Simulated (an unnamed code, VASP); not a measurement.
## Ru in VASP and in the unnamed code

```
Ru
1.0
     0.00000    1.87370    1.87370
     1.87370    0.00000    1.87370
     1.87370    1.87370    0.00000
Ru
1
Direct
  0.00000 0.00000 0.00000
```

Alike in both runs: task single point; functional LDA; k mesh 16 × 16 × 16; occupations fermi-dirac, width 0.1 eV; no spin polarisation.

|  | VASP | unnamed code |
| --- | --- | --- |
| version | VASP 6.6.1 | unnamed code |
| potentials or method | VASP PAW LDA potentials, release 64 (Ru_pv), cutoff 520 eV | plane waves (420 eV) with PAW, scalar-relativistic |
| valence electrons in the cell | 14 | 16 |

|  | VASP | unnamed code | unnamed code less VASP |
| --- | --- | --- | --- |
| pressure (GPa) | 0.9 | -0.1 | -0.98 |

LDA's correlation is that of Perdew and Zunger in VASP and of Perdew and Wang (1992) in the unnamed code. VASP's potentials hold 14 valence electrons a cell and the unnamed code's 16, so a difference there can come from the potentials and not from the codes.

Cost of the runs:

|  | VASP | unnamed code |
| --- | --- | --- |
| wall time | not given | 1.1 s |
| run on | 1 core | 2 threads |
| processor | Intel Xeon 6975P-C (Granite Rapids) | Arm Neoverse V2 |
| launch command | `mpirun -np 1 vasp_std > vasp.out` | not recorded |

Each time is that of a single run on a host shared with other jobs, which can slow it. A run may also have computed things that aren't shown. The unnamed code was a development build. These times show the scale of the cost.
